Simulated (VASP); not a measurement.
# Fe (Im-3m) in VASP: further runs

Fe is run at these levels: PBEsol; tasks: single point.

All numbers are computed with VASP 6.6.1; they aren't measurements. Logs are shortened: lines on timing, memory, paths and dates and some standing lists are left out, and cuts for length are marked.

**1. The cell of the first run**

The structure is cubic, space group Im-3m (No. 229). The conventional cell has a = 2.886 Å, b = 2.886 Å, c = 2.886 Å, α = 90.00°, β = 90.00°, γ = 90.00°. Fe (site symmetry m-3m) has 14 Fe at 2.50 to 2.89 Å within 3.3 Å.

**2. Single point, PBEsol**

The input, INCAR:

```
PREC = Accurate ; ENCUT = 600
EDIFF = 1E-6 ; ISMEAR = 0
SIGMA = 0.1 ; LREAL = F
LASPH = T ; NELM = 120
ALGO = Normal ; ISIF = 2
LWAVE = F ; LCHARG = F
GGA = PS ; NBANDS = 10
GGA_COMPAT = F
```

The input, KPOINTS:

```
Automatic mesh
0
Gamma
  8 8 8
```

The input, POSCAR:

```
Fe
1.0
   -1.4430000000      1.4430000000      1.4430000000
    1.4430000000     -1.4430000000      1.4430000000
    1.4430000000      1.4430000000     -1.4430000000
Fe
1
Direct
    0.0000000000      0.0000000000      0.0000000000
```

Potentials or basis: VASP PAW PBE potentials, release 64 (Fe).

Started as:

```console
$ cat potpaw_PBE.64/Fe/POTCAR > POTCAR
$ mpirun -np 1 vasp_std > vasp.out
```

OUTCAR:

```text
PREC = Accurate
   ENCUT = 600
   EDIFF = 1E-6
   ISMEAR = 0
   LREAL = F
   LASPH = T
   NELM = 120
   ISIF = 2
   GGA = PS

 ion  position               nearest neighbor table
   1  0.000  0.000  0.000-

  LATTYP: Found a body centered cubic cell.
 ALAT       =     2.8860000000

  Lattice vectors:

 A1 = (  -1.4430000000,   1.4430000000,   1.4430000000)
 A2 = (   1.4430000000,  -1.4430000000,   1.4430000000)
 A3 = (   1.4430000000,   1.4430000000,  -1.4430000000)

Analysis of symmetry for initial positions (statically):
=====================================================================
 Subroutine PRICEL returns:
 Original cell was already a primitive cell.

 Routine SETGRP: Setting up the symmetry group for a
 body centered cubic supercell.

 Subroutine GETGRP returns: Found 48 space group operations
 (whereof 48 operations were pure point group operations)
 out of a pool of 48 trial point group operations.

The static configuration has the point symmetry O_h .

Analysis of symmetry for dynamics (positions and initial velocities):
=====================================================================
 Subroutine PRICEL returns:
 Original cell was already a primitive cell.

 Routine SETGRP: Setting up the symmetry group for a
 body centered cubic supercell.

 Subroutine GETGRP returns: Found 48 space group operations
 (whereof 48 operations were pure point group operations)
 out of a pool of 48 trial point group operations.

The dynamic configuration has the point symmetry O_h .

 Subroutine INISYM returns: Found 48 space group operations
 (whereof 48 operations are pure point group operations),
 and found     1 'primitive' translations

----------------------------------------------------------------------------------------

                                     Primitive cell

  volume of cell :      12.0187

  direct lattice vectors                    reciprocal lattice vectors
    -1.443000000  1.443000000  1.443000000     0.000000000  0.346500347  0.346500347
     1.443000000 -1.443000000  1.443000000     0.346500347  0.000000000  0.346500347
     1.443000000  1.443000000 -1.443000000     0.346500347  0.346500347  0.000000000

  length of vectors
     2.499349315  2.499349315  2.499349315     0.490025489  0.490025489  0.490025489

  position of ions in fractional coordinates (direct lattice)
     0.000000000  0.000000000  0.000000000

  ion indices of the primitive-cell ions
[... 78 lines left out ...]
   IBRION =     -1    ionic relax: 0-MD 1-quasi-New 2-CG
   NFREE  =      0    steps in history (QN), initial steepest desc. (CG)
   ISIF   =      2    stress and relaxation
   ISYM   =      2    0-nonsym 1-usesym 2-fastsym
   POTIM  = 0.5000    time-step for ionic-motion
   TEBEG  =    0.0;   TEEND  =   0.0 temperature during run
   PSTRESS=    0.0 pullay stress
   NELECT =       8.0000    total number of electrons
   NUPDOWN=      -1.0000    fix difference up-down
   EMIN   =  10.00;   EMAX   =-10.00  energy-range for DOS
   EFERMI =   0.00;   METHOD = LEGACY
   ISMEAR =     0;   SIGMA  =   0.10  broadening in eV -4-tet -1-fermi 0-gaus
   EFERMI_NEDOS =   21; number of points for ismear=-14 and -15
   IALGO  =     38    algorithm
   IMIX   =      4    mixing-type and parameters
     AMIX     =   0.40;   BMIX     =  1.00
     AMIX_MAG =   1.60;   BMIX_MAG =  1.00
  volume/ion in A,a.u.               =      12.02        81.11
  Fermi-wavevector in a.u.,A,eV,Ry     =   1.429394  2.701162 27.798962  2.043166
  Thomas-Fermi vector in A             =   2.549352
   LORBIT       =      0    0 simple, 1 ext, 2 COOP (PROOUT), +10 PAW based schemes
   GGA     = PS    functional components
   LHFCALC =     F    Hartree Fock is set to
   AEXX    =    0.0000 exact exchange contribution
   IVDW    =     0    specifies the selected vdW correction
   LEPSILON=     F    determine dielectric tensor
   LRPA    =     F    only Hartree local field effects (RPA)
 non-spin polarized calculation
 Gauss-broadening in eV      SIGMA  =   0.10
  energy-cutoff  :      600.00
  volume of cell :       12.02
 maximum number of plane-waves:       420
   NGX =  9   NGY =  9   NGZ =  9

 number of electron       7.9999995 magnetization

 Free energy of the ion-electron system (eV)
  ---------------------------------------------------
  ext. energy  EPLUGINS =         0.00000000
  ---------------------------------------------------
  free energy    TOTEN  =        -8.28883514 eV

  energy without entropy =       -8.26833413  energy(sigma->0) =       -8.27858464

 E-fermi :   5.1829     XC(G=0): -13.0034

 val. band max:        5.1694569849   @ k =   0.2500   0.1250   0.1250
 cond. band min:       5.1940315390   @ k =   0.2500   0.0000   0.0000
 fundamental gap:      0.0245745541
 Fermi energy:         5.1829118138

 k-point     1 :       0.0000    0.0000    0.0000
  band No.  band energies     occupation
      1      -2.9838      2.00000
      2       3.6873      2.00000
      3       3.6873      2.00000
      4       3.6873      2.00000
      5       5.1249      1.58828
      6       5.1249      1.58827
      7      29.4322      0.00000
      8      29.4322      0.00000
      9      29.4322      0.00000
     10      34.3180      0.00000
[... 287 lines left out ...]
 k-point    24 :      -0.3750    0.3750    0.2500
  band No.  band energies     occupation
      1       1.7577      2.00000
      2       2.5019      2.00000
      3       4.0956      2.00000
      4       4.5340      2.00000
      5       5.6561      0.00000
      6       7.7892      0.00000
      7      16.6278      0.00000
      8      19.3933      0.00000
      9      22.1397      0.00000
     10      25.4060      0.00000

 [... further k-points ...]

------------------------ aborting loop because EDIFF is reached ----------------------------------------

  FORCE on cell =-STRESS in cart. coord.  units (eV):
  Direction    XX          YY          ZZ          XY          YZ          ZX
  --------------------------------------------------------------------------------------
  -------------------------------------------------------------------------------------
  Total       -2.6364361     -2.6364361     -2.6364361      0.0000000     -0.0000000      0.0000000
  in kB     -351.4542932   -351.4542932   -351.4542932      0.0000000     -0.0000000      0.0000000
  external PRESSURE =    -351.4542932 kB  Pullay stress =       0.0000000 kB

 VOLUME and BASIS-vectors are now :
 -----------------------------------------------------------------------------
  energy-cutoff  :      600.00
  volume of cell :       12.02
      direct lattice vectors                 reciprocal lattice vectors
    -1.443000000  1.443000000  1.443000000     0.000000000  0.346500347  0.346500347
     1.443000000 -1.443000000  1.443000000     0.346500347  0.000000000  0.346500347
     1.443000000  1.443000000 -1.443000000     0.346500347  0.346500347  0.000000000

 POSITION                                       TOTAL-FORCE (eV/Angst)
 -----------------------------------------------------------------------------------
      0.00000      0.00000      0.00000         0.000000      0.000000      0.000000
 -----------------------------------------------------------------------------------
    total drift:                                0.000000      0.000000      0.000000

  FREE ENERGIE OF THE ION-ELECTRON SYSTEM (eV)
  ---------------------------------------------------
  free  energy   TOTEN  =        -8.2888351426 eV

  energy  without entropy=       -8.2683341316  energy(sigma->0) =       -8.27858464
```

OSZICAR:

```text
N       E                     dE             d eps       ncg     rms          rms(c)
DAV:   1     0.177921948303E+02    0.17792E+02   -0.49565E+03   604   0.116E+03
DAV:   2    -0.937623693699E+01   -0.27168E+02   -0.25920E+02   588   0.137E+02
DAV:   3    -0.100240184245E+02   -0.64778E+00   -0.64113E+00   652   0.255E+01
DAV:   4    -0.100272385367E+02   -0.32201E-02   -0.32196E-02   624   0.165E+00
DAV:   5    -0.100272604671E+02   -0.21930E-04   -0.21930E-04   640   0.139E-01    0.112E+01
DAV:   6    -0.851131450609E+01    0.15159E+01   -0.17239E+01   628   0.618E+01    0.340E+00
DAV:   7    -0.830539551566E+01    0.20592E+00   -0.15536E+00   630   0.178E+01    0.673E-01
DAV:   8    -0.829318606867E+01    0.12209E-01   -0.11080E-02   846   0.100E+00    0.291E-01
DAV:   9    -0.828882539499E+01    0.43607E-02   -0.33688E-03   814   0.373E-01    0.642E-02
DAV:  10    -0.828883334848E+01   -0.79535E-05   -0.15053E-05   700   0.359E-02    0.401E-02
DAV:  11    -0.828883509249E+01   -0.17440E-05   -0.54333E-07   410   0.103E-02    0.116E-03
DAV:  12    -0.828883514257E+01   -0.50078E-07   -0.26314E-08   314   0.216E-03
   1 F= -.82888351E+01 E0= -.82785846E+01  d E =-.205010E-01
```

stdout:

```text
POSCAR found type information on POSCAR Fe
 POSCAR found :  1 types and       1 ions
 scaLAPACK will be used
 -----------------------------------------------------------------------------
|                                                                             |
|                                                                             |
|     You enforced a specific xc type in the INCAR file but a different       |
|     I HOPE YOU KNOW WHAT YOU ARE DOING!                                     |
|                                                                             |
 -----------------------------------------------------------------------------

 LDA part: xc-table for (Slater+PW92), standard interpolation
 POSCAR, INCAR and KPOINTS ok, starting setup
 FFT: planning ... GRIDC
 FFT: planning ... GRID_SOFT
 FFT: planning ... GRID
 WAVECAR not read
 entering main loop
```

It took 5 s on 1 thread of Intel Xeon 8481C, shared host; peak memory 0.12 GiB.

What came out:

- Free energy: -8.2888 eV
- Pressure: -35.1 GPa
- Band gap on the k mesh: zero (bands 4 and 5 overlap by 1.46 eV)

Caveat: the k points lie up to 0.38 Å⁻¹ apart, too coarse for converged energies and pressures of a metal; the PAW data sets were made with another functional, which shifts forces and pressure a little; the run has no spin polarisation. Spin polarisation is off, so any magnetic state and its effect on volume and gap are missing.

**3. Single point, PBEsol**

This run uses another cell than the first one, of 9.71 Å³/atom.

The input, INCAR:

```
PREC     = Accurate       # precision mode
ENCUT    = 600            # plane-wave cutoff, eV
EDIFF    = 1E-6           # SCF threshold, eV
ISMEAR   = 0              # smearing method
SIGMA    = 0.1            # smearing width, eV
LREAL    = F              # projectors in reciprocal space
LASPH    = T              # aspherical terms in the spheres
NELM     = 120            # most SCF steps
ALGO     = Normal         # electronic algorithm
ISIF     = 2              # what is computed and relaxed
LWAVE    = F              # write WAVECAR
LCHARG   = F              # write CHGCAR
GGA      = PS             # functional
NBANDS   = 10             # bands
GGA_COMPAT= F
```

The input, KPOINTS:

```
Automatic mesh
0
Gamma
  22 22 22
```

The input, POSCAR:

```
Fe
1.0
   -1.3441233039      1.3441233039      1.3441233039
    1.3441233039     -1.3441233039      1.3441233039
    1.3441233039      1.3441233039     -1.3441233039
Fe
1
Direct
    0.0000000000      0.0000000000      0.0000000000
```

Potentials or basis: VASP PAW PBE potentials, release 64 (Fe).

Started as:

```console
$ cat potpaw_PBE.64/Fe/POTCAR > POTCAR
$ mpirun -np 1 vasp_std > vasp.out
```

Wall time 25 s (1 thread of Intel Xeon 8481C, shared host); peak memory 0.16 GiB.

The run converged. Its results:

```yaml
Free_energy: -8.5146 eV
Pressure: 11.9 GPa
Band_gap_on_the_k_mesh: zero (bands 4 and 5 overlap by 2.37 eV)
```

Levels at points of the mesh, in eV from the Fermi level:
| k point | band 1 | band 2 | band 3 | band 4 | band 5 | band 6 | band 7 | band 8 | band 9 |
| --- | --- | --- | --- | --- | --- | --- | --- | --- | --- |
| (0.00, 0.00, 0.00) | -9.40 | -2.00 | -2.00 | -2.00 | -0.07 | -0.07 | 26.41 | 26.41 | 26.41 |
| (0.50, 0.00, 0.00) | -5.43 | -3.47 | -0.08 | 0.22 | 0.48 | 1.53 | 9.33 | 19.64 | 22.97 |
| (0.50, 0.50, 0.50) | -5.25 | -5.25 | 1.17 | 1.17 | 1.17 | 11.15 | 11.15 | 11.15 | 17.76 |

Caveat: the cell stands under pressure; the PAW data sets were made with another functional, which shifts forces and pressure a little; the run has no spin polarisation. Spin polarisation is off, so any magnetic state and its effect on volume and gap are missing.

The gap in the log of VASP goes by the Fermi energy; the results here count the filled bands.